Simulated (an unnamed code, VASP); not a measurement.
## Zn4HO4 in VASP and in the unnamed code

The input INCAR:

```
SYSTEM = Zn4HO4
PREC = Accurate
ENCUT = 1000
EDIFF = 1E-6
ISMEAR = 0
SIGMA = 0.05
LREAL = .False.
LASPH = .True.
NELM = 120
ALGO = Normal
ISIF = 2
LWAVE = .False.
LCHARG = .False.
GGA = PS
NBANDS = 46
GGA_COMPAT = .False.
```

Contents of KPOINTS:

```
regular mesh
0
Gamma
  4 4 8
  0 0 0
```

File POSCAR:

```
Zn4HO4
1.0
    5.5148137916      0.0000000000      0.0000000000
    0.0000000000      5.5148137916      0.0000000000
    0.0000000000      0.0000000000      3.2430062931
Zn O H
4 4 1
Direct
    0.1820657240      0.1820657240      0.5000000000
    0.8179342760      0.8179342760      0.5000000000
    0.6820657240      0.3179342760      0.0000000000
    0.3179342760      0.6820657240      0.0000000000
    0.8180023132      0.1819976868      0.5000000000
    0.1819976868      0.8180023132      0.5000000000
    0.6819976868      0.6819976868      0.0000000000
    0.3180023132      0.3180023132      0.0000000000
    1.0000405349     -0.0180023132      0.3000000000
```

Input for the unnamed code:

```yaml
crystal:
  lattice:
    - [5.5148137916, 0.0, 0.0]
    - [0.0, 5.5148137916, 0.0]
    - [0.0, 0.0, 3.2430062931]
  atoms:
    - { symbol: Zn, position: [0.182065724, 0.182065724, 0.5] }
    - { symbol: Zn, position: [0.817934276, 0.817934276, 0.5] }
    - { symbol: Zn, position: [0.682065724, 0.317934276, 0.0] }
    - { symbol: Zn, position: [0.317934276, 0.682065724, 0.0] }
    - { symbol: O, position: [0.8180023132, 0.1819976868, 0.5] }
    - { symbol: O, position: [0.1819976868, 0.8180023132, 0.5] }
    - { symbol: O, position: [0.6819976868, 0.6819976868, 0.0] }
    - { symbol: O, position: [0.3180023132, 0.3180023132, 0.0] }
    - { symbol: H, position: [1.0000405349, -0.0180023132, 0.3] }
basis:
  ecutwfc: 420
kpoints:
  mp_grid: { grid: [4, 4, 8] }
hamiltonian:
  xc: pbesol
  pseudopotentials: { kind: paw, paw: { folder: soft_1 } }
scf:
  occupations: { method: gaussian, width: 0.05 }
output:
  forces: true
  stress: true
  eigenvalues: true
  write_density: true
  write_potential: true
  elf: true
  volumetric_format: npy
```

Alike in both runs: task single point; functional PBEsol; k mesh 4 × 4 × 8; occupations gaussian, width 0.05 eV; no spin polarisation.

|  | VASP | unnamed code |
| --- | --- | --- |
| version | VASP 6.6.1 | unnamed code |
| potentials or method | VASP PAW PBE potentials, release 64 (Zn, O_h, H_h) | scalar-relativistic, plane waves, PAW |
| plane-wave cutoff (eV) | 1000 | 420 |
| valence electrons in the cell | 73 | 73 |

```tsv
	VASP	unnamed code	unnamed code less VASP
gap on the k mesh at the Fermi level (eV)	none	none	-
rms of the force components (eV/Å)	0.917	0.892	-0.0250
```

VASP's potentials were made for PBE, not for PBEsol, and the unnamed code warns of the same on its side. Atom by atom the forces differ by 0.027 eV/Å (rms over components). A gap of «none» marks a metal or a gap that the smearing closes.

How long it took:

|  | VASP | unnamed code |
| --- | --- | --- |
| wall time | not given | 27 s |
| run on | 1 core | 4 threads |
| processor | AMD EPYC 9R45 (Zen 5) | Arm Neoverse N1 |
| launch command | `mpirun -np 1 vasp_std > vasp.out` | `dft run input.yaml --threads 4 --pin off --max-ram 8192MiB --backend cpu --events-out ev --progress --plain --runs-dir out` |

Each time is that of a single run on a host shared with other jobs, which can slow it. A run may also have computed things that aren't shown. The unnamed code was a development build.
